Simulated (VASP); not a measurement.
# Sc (Fm-3m) in VASP: notebook

The runs below take Sc through single point, relaxation of cell and atoms, with PBE.

All numbers are computed with VASP 6.6.1; they aren't measurements. Logs are shortened: lines on timing, memory, paths and dates and some standing lists are left out, and cuts for length are marked.

## 1. The cell of the first run

It takes space group Fm-3m (No. 225, cubic). Conventional cell: a = 4.618 Å, b = 4.618 Å, c = 4.618 Å, α = 90.00°, β = 90.00°, γ = 90.00°. Within 4.3 Å of Sc (site symmetry m-3m) lie 12 Sc at 3.27 Å.

This isn't the form of Sc at room conditions, which is hcp.

## 2. Single point, PBE

INCAR

```
PREC     = Accurate       # precision mode
ENCUT    = 520            # plane-wave cutoff, eV
EDIFF    = 1E-6           # SCF threshold, eV
ISMEAR   = 0              # smearing method
SIGMA    = 0.1            # smearing width, eV
LREAL    = F              # projectors in reciprocal space
LASPH    = T              # aspherical terms in the spheres
NELM     = 60             # most SCF steps
ALGO     = Normal         # electronic algorithm
ISIF     = 2              # what is computed and relaxed
LWAVE    = F              # write WAVECAR
LCHARG   = F              # write CHGCAR
GGA      = PE             # functional
NBANDS   = 12             # bands
```

KPOINTS

```
Automatic mesh
0
Gamma
  16 16 16
```

POSCAR

```
Sc
1.0
    0.0000000000      2.3091676369      2.3091676369
    2.3091676369      0.0000000000      2.3091676369
    2.3091676369      2.3091676369      0.0000000000
Sc
1
Direct
    0.0000000000      0.0000000000      0.0000000000
```

Potentials or basis: VASP PAW PBE potentials, release 64 (Sc_sv).

Command:

```console
$ cat potpaw_PBE.64/Sc_sv/POTCAR > POTCAR
$ mpirun -np 1 vasp_std > vasp.out
```

OUTCAR:

```text
PREC = Accurate
   ENCUT = 520
   EDIFF = 1E-6
   ISMEAR = 0
   LREAL = F
   LASPH = T
   NELM = 60
   ISIF = 2
   GGA = PE

 ion  position               nearest neighbor table
   1  0.000  0.000  0.000-

  LATTYP: Found a face centered cubic cell.
 ALAT       =     4.6183352738

  Lattice vectors:

 A1 = (   0.0000000000,   2.3091676369,   2.3091676369)
 A2 = (   2.3091676369,   0.0000000000,   2.3091676369)
 A3 = (   2.3091676369,   2.3091676369,   0.0000000000)

Analysis of symmetry for initial positions (statically):
=====================================================================
 Subroutine PRICEL returns:
 Original cell was already a primitive cell.

 Routine SETGRP: Setting up the symmetry group for a
 face centered cubic supercell.

 Subroutine GETGRP returns: Found 48 space group operations
 (whereof 48 operations were pure point group operations)
 out of a pool of 48 trial point group operations.

The static configuration has the point symmetry O_h .

Analysis of symmetry for dynamics (positions and initial velocities):
=====================================================================
 Subroutine PRICEL returns:
 Original cell was already a primitive cell.

 Routine SETGRP: Setting up the symmetry group for a
 face centered cubic supercell.

 Subroutine GETGRP returns: Found 48 space group operations
 (whereof 48 operations were pure point group operations)
 out of a pool of 48 trial point group operations.

The dynamic configuration has the point symmetry O_h .

 Subroutine INISYM returns: Found 48 space group operations
 (whereof 48 operations are pure point group operations),
 and found     1 'primitive' translations

----------------------------------------------------------------------------------------

                                     Primitive cell

  volume of cell :      24.6261

  direct lattice vectors                    reciprocal lattice vectors
     0.000000000  2.309167637  2.309167637    -0.216528238  0.216528238  0.216528238
     2.309167637  0.000000000  2.309167637     0.216528238 -0.216528238  0.216528238
     2.309167637  2.309167637  0.000000000     0.216528238  0.216528238 -0.216528238

  length of vectors
     3.265656190  3.265656190  3.265656190     0.375037910  0.375037910  0.375037910

  position of ions in fractional coordinates (direct lattice)
     0.000000000  0.000000000  0.000000000

  ion indices of the primitive-cell ions
   primitive index   ion index
                 1           1

----------------------------------------------------------------------------------------

 KPOINTS: Automatic mesh

Automatic generation of k-mesh.
 Grid dimensions read from file:
 generate k-points for:   16   16   16

 Generating k-lattice:

  Cartesian coordinates                     Fractional coordinates (reciprocal lattice)
    -0.013533015  0.013533015  0.013533015     0.062500000  0.000000000  0.000000000
     0.013533015 -0.013533015  0.013533015     0.000000000  0.062500000  0.000000000
     0.013533015  0.013533015 -0.013533015     0.000000000  0.000000000  0.062500000

  Length of vectors
     0.023439869  0.023439869  0.023439869

  Shift w.r.t. Gamma in fractional coordinates (k-lattice)
     0.000000000  0.000000000  0.000000000

 Subroutine IBZKPT returns following result:
 ===========================================

 Found    145 irreducible k-points:

 Following reciprocal coordinates:
            Coordinates               Weight
  0.000000  0.000000  0.000000      1.000000
  0.062500  0.000000  0.000000      8.000000
  0.125000  0.000000  0.000000      8.000000
  0.187500  0.000000  0.000000      8.000000
  0.250000  0.000000  0.000000      8.000000
  0.312500  0.000000  0.000000      8.000000
[... 16 lines left out ...]
 -0.125000  0.062500  0.000000     24.000000
 -0.062500  0.062500  0.000000     12.000000
 [... further k-points ...]
   k-points           NKPTS =    145   k-points in BZ     NKDIM =    145   number of bands    NBANDS=     12
   number of dos      NEDOS =    301   number of ions     NIONS =      1
   total plane-waves  NPLWV =  13824
   dimension x,y,z NGX =    24 NGY =   24 NGZ =   24
   dimension x,y,z NGXF=    48 NGYF=   48 NGZF=   48
   ions per type =               1
   NGX,Y,Z   is equivalent  to a cutoff of  12.22, 12.22, 12.22 a.u.
   NGXF,Y,Z  is equivalent  to a cutoff of  24.44, 24.44, 24.44 a.u.
 SYSTEM =  unknown system
   PREC   = accura    normal or accurate (medium, high low for compatibility)
   ISTART =      0    job   : 0-new  1-cont  2-samecut
   ICHARG =      2    charge: 1-file 2-atom 10-const
   ISPIN  =      1    spin polarized calculation?
   LNONCOLLINEAR =      F non collinear calculations
   LSORBIT =      F    spin-orbit coupling
   LASPH  =      T    aspherical Exc in radial PAW
   ENCUT  =  520.0 eV  38.22 Ry    6.18 a.u.   6.07  6.07  6.07*2*pi/ulx,y,z
   NELM   =     60;   NELMIN=  2; NELMDL= -5     # of ELM steps
   EDIFF  = 0.1E-05   stopping-criterion for ELM
   LREAL  =      F    real-space projection
   EDIFFG = 0.1E-04   stopping-criterion for IOM
   NSW    =      0    number of steps for IOM
   IBRION =     -1    ionic relax: 0-MD 1-quasi-New 2-CG
   NFREE  =      0    steps in history (QN), initial steepest desc. (CG)
   ISIF   =      2    stress and relaxation
   ISYM   =      2    0-nonsym 1-usesym 2-fastsym
   POTIM  = 0.5000    time-step for ionic-motion
   TEBEG  =    0.0;   TEEND  =   0.0 temperature during run
   PSTRESS=    0.0 pullay stress
   NELECT =      11.0000    total number of electrons
   NUPDOWN=      -1.0000    fix difference up-down
   EMIN   =  10.00;   EMAX   =-10.00  energy-range for DOS
   EFERMI =   0.00;   METHOD = LEGACY
   ISMEAR =     0;   SIGMA  =   0.10  broadening in eV -4-tet -1-fermi 0-gaus
   EFERMI_NEDOS =   21; number of points for ismear=-14 and -15
   IALGO  =     38    algorithm
   IMIX   =      4    mixing-type and parameters
     AMIX     =   0.40;   BMIX     =  1.00
     AMIX_MAG =   1.60;   BMIX_MAG =  1.00
  volume/ion in A,a.u.               =      24.63       166.19
  Fermi-wavevector in a.u.,A,eV,Ry     =   1.251431  2.364862 21.307808  1.566080
  Thomas-Fermi vector in A             =   2.385379
   LORBIT       =      0    0 simple, 1 ext, 2 COOP (PROOUT), +10 PAW based schemes
   GGA     = PE    functional components
   LHFCALC =     F    Hartree Fock is set to
   AEXX    =    0.0000 exact exchange contribution
   IVDW    =     0    specifies the selected vdW correction
   LEPSILON=     F    determine dielectric tensor
   LRPA    =     F    only Hartree local field effects (RPA)
 non-spin polarized calculation
 Gauss-broadening in eV      SIGMA  =   0.10
  energy-cutoff  :      520.00
  volume of cell :       24.63
 maximum number of plane-waves:       684
   NGX = 13   NGY = 13   NGZ = 13

 number of electron      10.9999999 magnetization

 Free energy of the ion-electron system (eV)
  ---------------------------------------------------
  ext. energy  EPLUGINS =         0.00000000
  ---------------------------------------------------
  free energy    TOTEN  =        -6.20588418 eV

  energy without entropy =       -6.19567324  energy(sigma->0) =       -6.20077871

 E-fermi :   3.7460     XC(G=0):  -9.8786

 val. band max:        3.7452728895   @ k =   0.5000   0.1250   0.0000
 cond. band min:       3.7568165183   @ k =  -0.4375   0.1250   0.0000
 fundamental gap:      0.0115436288
 Fermi energy:         3.7459859258

 k-point     1 :       0.0000    0.0000    0.0000
  band No.  band energies     occupation
      1     -45.6877      2.00000
      2     -24.1040      2.00000
      3     -24.1040      2.00000
      4     -24.1040      2.00000
      5      -1.4467      2.00000
      6       5.3279      0.00000
      7       5.3279      0.00000
      8       5.3279      0.00000
      9       6.7056      0.00000
     10       6.7056      0.00000
     11      16.2530      0.00000
     12      19.6476      0.00000

 k-point     2 :       0.0625    0.0000    0.0000
  band No.  band energies     occupation
      1     -45.6854      2.00000
      2     -24.1195      2.00000
      3     -24.1060      2.00000
      4     -24.1060      2.00000
      5      -1.3474      2.00000
      6       5.2536      0.00000
      7       5.3650      0.00000
      8       5.3650      0.00000
      9       6.6793      0.00000
     10       6.6793      0.00000
     11      16.3423      0.00000
     12      18.8041      0.00000

 k-point     3 :       0.1250    0.0000    0.0000
  band No.  band energies     occupation
      1     -45.6790      2.00000
      2     -24.1635      2.00000
      3     -24.1116      2.00000
      4     -24.1116      2.00000
      5      -1.0561      2.00000
      6       5.0522      0.00000
      7       5.4571      0.00000
      8       5.4571      0.00000
      9       6.6253      0.00000
     10       6.6253      0.00000
     11      16.4208      0.00000
     12      17.4892      0.00000

 k-point     4 :       0.1875    0.0000    0.0000
  band No.  band energies     occupation
      1     -45.6695      2.00000
      2     -24.2287      2.00000
      3     -24.1201      2.00000
      4     -24.1201      2.00000
      5      -0.5929      2.00000
      6       4.7756      0.00000
      7       5.5399      0.00000
      8       5.5399      0.00000
      9       6.6201      0.00000
     10       6.6201      0.00000
     11      15.5192      0.00000
     12      17.0439      0.00000

 k-point     5 :       0.2500    0.0000    0.0000
  band No.  band energies     occupation
      1     -45.6581      2.00000
      2     -24.3047      2.00000
      3     -24.1301      2.00000
      4     -24.1301      2.00000
      5       0.0053      2.00000
      6       4.4836      0.00000
      7       5.5327      0.00000
      8       5.5327      0.00000
      9       6.7522      0.00000
     10       6.7522      0.00000
     11      14.1275      0.00000
     12      16.8438      0.00000
[... 228 lines left out ...]
      1     -45.6528      2.00000
      2     -24.3307      2.00000
      3     -24.1492      2.00000
      4     -24.1293      2.00000
      5       0.3021      2.00000
      6       4.3635      0.00000
      7       5.4431      0.00000
      8       5.5754      0.00000
      9       6.6083      0.00000
     10       7.0674      0.00000
     11      13.7152      0.00000
     12      16.6024      0.00000

 k-point    22 :      -0.1875    0.0625    0.0000
  band No.  band energies     occupation
      1     -45.6642      2.00000
      2     -24.2565      2.00000
      3     -24.1379      2.00000
      4     -24.1193      2.00000
      5      -0.3256      2.00000
      6       4.6363      0.00000
      7       5.5158      0.00000
      8       5.6213      0.00000
      9       6.4312      0.00000
     10       6.8484      0.00000
     11      15.1126      0.00000
     12      16.8488      0.00000

 k-point    23 :      -0.1250    0.0625    0.0000
  band No.  band energies     occupation
      1     -45.6744      2.00000
      2     -24.1896      2.00000
      3     -24.1261      2.00000
      4     -24.1113      2.00000
      5      -0.8353      2.00000
      6       4.9105      0.00000
      7       5.4999      0.00000
      8       5.5381      0.00000
      9       6.4538      0.00000
     10       6.7414      0.00000
     11      16.3387      0.00000
     12      17.0471      0.00000

 k-point    24 :      -0.0625    0.0625    0.0000
  band No.  band energies     occupation
      1     -45.6818      2.00000
      2     -24.1413      2.00000
      3     -24.1149      2.00000
      4     -24.1067      2.00000
      5      -1.1842      2.00000
      6       5.1336      0.00000
      7       5.4235      0.00000
      8       5.4256      0.00000
      9       6.5715      0.00000
     10       6.7116      0.00000
     11      16.4574      0.00000
     12      18.0673      0.00000

 [... further k-points ...]

------------------------ aborting loop because EDIFF is reached ----------------------------------------

  FORCE on cell =-STRESS in cart. coord.  units (eV):
  Direction    XX          YY          ZZ          XY          YZ          ZX
  --------------------------------------------------------------------------------------
  -------------------------------------------------------------------------------------
  Total        0.0107917      0.0107917      0.0107917     -0.0000000      0.0000000      0.0000000
  in kB        0.7021053      0.7021053      0.7021053     -0.0000000      0.0000000      0.0000000
  external PRESSURE =       0.7021053 kB  Pullay stress =       0.0000000 kB

 VOLUME and BASIS-vectors are now :
 -----------------------------------------------------------------------------
  energy-cutoff  :      520.00
  volume of cell :       24.63
      direct lattice vectors                 reciprocal lattice vectors
     0.000000000  2.309167637  2.309167637    -0.216528238  0.216528238  0.216528238
     2.309167637  0.000000000  2.309167637     0.216528238 -0.216528238  0.216528238
     2.309167637  2.309167637  0.000000000     0.216528238  0.216528238 -0.216528238

 POSITION                                       TOTAL-FORCE (eV/Angst)
 -----------------------------------------------------------------------------------
      0.00000      0.00000      0.00000        -0.000000     -0.000000      0.000000
 -----------------------------------------------------------------------------------
    total drift:                                0.000000      0.000000     -0.000000

  FREE ENERGIE OF THE ION-ELECTRON SYSTEM (eV)
  ---------------------------------------------------
  free  energy   TOTEN  =        -6.2058841820 eV

  energy  without entropy=       -6.1956732365  energy(sigma->0) =       -6.20077871
```

Run time: 9.8 s. Hardware: 1 thread of Intel Xeon 6975P-C (Granite Rapids), shared host; peak memory 0.16 GiB.

What came out:

```yaml
Free_energy: -6.2059 eV
Pressure: 0.1 GPa
Band_gap_on_the_k_mesh: zero (an odd number of electrons rules out a gap without spin polarisation)
```

Levels at points of the mesh, in eV from the Fermi level:
```tsv
k point	band 2	band 3	band 4	band 5	band 6	band 7	band 8	band 9
(0.00, 0.00, 0.00)	-27.85	-27.85	-27.85	-5.19	1.58	1.58	1.58	2.96
(0.50, 0.00, 0.00)	-28.25	-27.90	-27.90	-1.77	0.23	1.47	1.47	3.85
(0.50, 0.50, 0.00)	-28.22	-27.99	-27.99	-1.52	-0.62	1.92	3.85	4.08
```

## 3. Relaxation of cell and atoms, PBE

INCAR

```
SYSTEM = Sc
PREC = Accurate
ENCUT = 600
EDIFF = 1E-6
ISMEAR = 0
SIGMA = 0.1
LREAL = .FALSE.
LASPH = .TRUE.
NELM = 100
ALGO = Normal
ISIF = 3
LWAVE = .FALSE.
LCHARG = .FALSE.
GGA = PE
IBRION = 2
NSW = 80
EDIFFG = -0.01
```

KPOINTS

```
Automatic mesh
0
G
  16 16 16
  0 0 0
```

POSCAR is that of step 2.

Potentials or basis: VASP PAW PBE potentials, release 64 (Sc_sv).

Command:

```console
$ cat potpaw_PBE.64/Sc_sv/POTCAR > POTCAR
$ mpirun -np 1 vasp_std > vasp.out
```

Run time: 24 s. Hardware: 1 thread of Intel Xeon 6975P-C (Granite Rapids), shared host; peak memory 0.19 GiB.

It converged, with:

| Quantity | Value |
| --- | --- |
| Free energy | -6.2061 eV |
| Relaxed volume | 24.69 Å³/atom |
| Relaxed cell | a = 3.268 Å, b = 3.268 Å, c = 3.268 Å, α = 60.00°, β = 60.00°, γ = 60.00° |
| Space group after relaxing (to 0.1 Å) | Fm-3m (No. 225) |
| Energy gained by relaxing | 0.0 meV/atom |
| Ionic steps | 2 |
| Pressure after relaxing | 0.0 GPa |
| Band gap on the k mesh | zero (an odd number of electrons rules out a gap without spin polarisation) |

Final structure:
```
Sc
1.0
     0.00000    2.31112    2.31112
     2.31112    0.00000    2.31112
     2.31112    2.31112    0.00000
Sc
1
Direct
  0.00000 0.00000 0.00000
```

Levels at points of the mesh, in eV from the Fermi level:
| k point | band 1 | band 2 | band 3 | band 4 | band 5 | band 6 | band 7 | band 8 | band 9 |
| --- | --- | --- | --- | --- | --- | --- | --- | --- | --- |
| (0.00, 0.00, 0.00) | -49.44 | -27.86 | -27.86 | -27.86 | -5.19 | 1.58 | 1.58 | 1.58 | 2.95 |
| (0.50, 0.00, 0.00) | -49.38 | -28.25 | -27.91 | -27.91 | -1.76 | 0.22 | 1.47 | 1.47 | 3.84 |
| (0.50, 0.50, 0.00) | -49.36 | -28.22 | -28.00 | -28.00 | -1.52 | -0.62 | 1.91 | 3.84 | 4.07 |
